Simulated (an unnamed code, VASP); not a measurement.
**One calculation of Be2SbP3, two programs**

```
Be Sb P
1.0
     3.17885   -3.34560    0.00000
     3.17885    3.34560    0.00000
     0.00000    0.00000    7.66981
Be Sb P
2 1 3
Direct
  0.74576 0.25424 0.03637
  0.25424 0.74576 0.03637
  0.00000 0.00000 0.30253
  0.00000 0.00000 0.84551
  0.73106 0.73106 0.04533
  0.26894 0.26894 0.04533
```

Alike in both runs: functional PBE; k mesh 8 × 8 × 6; occupations gaussian, width 0.1 eV; no spin polarisation.

The unnamed code relaxed the structure, and its values are those at the end. VASP's run is a single point on that final structure, the one shown.

|  | VASP | unnamed code |
| --- | --- | --- |
| version | VASP 6.6.1 | unnamed code |
| potentials or method | VASP PAW PBE potentials, release 64 (Be, Sb, P) | scalar-relativistic, plane waves, PAW |
| plane-wave cutoff (eV) | 520 | 420 |
| valence electrons in the cell | 24 | 34 |

The unnamed code gave:

* gap on the k mesh at the Fermi level (eV): none
* pressure (GPa): 0.0
* rms of the force components (eV/Å): 0.004

Question: Which values does VASP return?

Answer: gap on the k mesh at the Fermi level (eV): none; pressure (GPa): 0.0; rms of the force components (eV/Å): 0.023.

A gap of «none» marks a metal or a gap that the smearing closes. The functional is the same, so the differences come from potentials, cutoffs and numerics. VASP's potentials hold 24 valence electrons a cell and the unnamed code's 34, so a difference there can come from the potentials and not from the codes.

Neither program's run includes spin-orbit coupling.

Cost of the runs:

- unnamed code: 34 s of wall time on 1 thread of an Intel Xeon 6975P-C (Granite Rapids), started by `dft run input.yaml --threads 1 --pin off --max-ram 2560MiB --backend cpu --events-out ev --progress --plain --runs-dir out`.

Each time is that of a single run on a host shared with other jobs, which can slow it. The unnamed code's time covers its whole relaxation, of 2 steps. The unnamed code was a development build. These times show the scale of the cost.
